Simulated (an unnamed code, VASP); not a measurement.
**Be in VASP and in the unnamed code**

```
CELL_PARAMETERS angstrom
0.00000 1.80723 4.33494
1.13777 0.00000 4.33494
1.13777 1.80723 0.00000
ATOMIC_POSITIONS crystal
Be 0.85776 0.85776 0.14224
Be 0.14224 0.14224 0.85776
```

Alike in both runs: task relaxation of cell and atoms; functional PBE; k mesh 22 × 22 × 22; occupations gaussian, width 0.1 eV; no spin polarisation.

|  | VASP | unnamed code |
| --- | --- | --- |
| version | VASP 6.6.1 | unnamed code |
| potentials or method | VASP PAW PBE potentials, release 64 (Be) | scalar-relativistic, plane waves, PAW |
| plane-wave cutoff (eV) | 600 | 420 |
| valence electrons in the cell | 4 | 4 |

VASP gave:

- gap on the k mesh at the Fermi level, each at its own relaxed structure (eV): none
- relaxed volume (Å³/atom): 8.93
- relaxed length of the cell vector where the two differ most in proportion (Å): 4.477

Question: Which values does the unnamed code return?

Answer: gap on the k mesh at the Fermi level, each at its own relaxed structure (eV): none; relaxed volume (Å³/atom): 8.92; relaxed length of the cell vector where the two differ most in proportion (Å): 4.475.

A gap of «none» marks a metal or a gap that the smearing closes.
